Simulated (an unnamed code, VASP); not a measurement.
## Na: VASP beside the unnamed code

INCAR

```
PREC = Accurate
ENCUT = 520
EDIFF = 1E-6
ISMEAR = 0
SIGMA = 0.1
LREAL = False
LASPH = True
NELM = 80
ALGO = Fast
ISIF = 2
LWAVE = False
LCHARG = False
GGA = PE
NBANDS = 10
```

Contents of KPOINTS:

```
Automatic mesh
0
Gamma
  6 6 6
```

Contents of POSCAR:

```
Na
1.0
   -2.1175000000      2.1175000000      2.1175000000
    2.1175000000     -2.1175000000      2.1175000000
    2.1175000000      2.1175000000     -2.1175000000
Na
1
Direct
    0.0000000000      0.0000000000      0.0000000000
```

Input for the unnamed code:

```yaml
crystal:
  lattice:
    - [-2.1175, 2.1175, 2.1175]
    - [2.1175, -2.1175, 2.1175]
    - [2.1175, 2.1175, -2.1175]
  atoms:
    - { symbol: Na, position: [0.0, 0.0, 0.0] }
basis:
  ecutwfc: 420
kpoints:
  mp_grid: { grid: [6, 6, 6] }
hamiltonian:
  xc: pbe
  pseudopotentials: { kind: paw, paw: { folder: soft_1 } }
scf:
  occupations: { method: gaussian, width: 0.1 }
output:
  forces: true
  stress: true
  eigenvalues: true
```

Alike in both runs: task single point; functional PBE; k mesh 6 × 6 × 6; occupations gaussian, width 0.1 eV; no spin polarisation.

|  | VASP | unnamed code |
| --- | --- | --- |
| version | VASP 6.6.1 | unnamed code |
| potentials or method | VASP PAW PBE potentials, release 64 (Na_pv) | scalar-relativistic, plane waves, PAW |
| plane-wave cutoff (eV) | 520 | 420 |
| valence electrons in the cell | 7 | 9 |

The unnamed code gave:

```
gap on the k mesh at the Fermi level (eV) : none
pressure (GPa)                            : -0.1
```

Question: Which values does VASP return?

Answer: gap on the k mesh at the Fermi level (eV): none; pressure (GPa): -0.2.

A gap of «none» marks a metal or a gap that the smearing closes. The functional is the same, so the differences come from potentials, cutoffs and numerics. VASP's potentials hold 7 valence electrons a cell and the unnamed code's 9, so a difference there can come from the potentials and not from the codes.

How long it took:

|  | VASP | unnamed code |
| --- | --- | --- |
| wall time | not given | 0.3 s |
| run on | 1 core | 4 threads |
| processor | Intel Xeon 6975P-C (Granite Rapids) | Intel Xeon Platinum 8259CL (Skylake/Cascade Lake) |
| launch command | `mpirun -np 1 vasp_std > vasp.out` | `dft run input.yaml --threads 4 --pin off --max-ram 10240MiB --backend cpu --events-out ev --progress --plain --runs-dir out` |

Each time is that of a single run on a host shared with other jobs, which can slow it. A time includes anything else that the run computed. The unnamed code was a development build. These times show the scale of the cost.
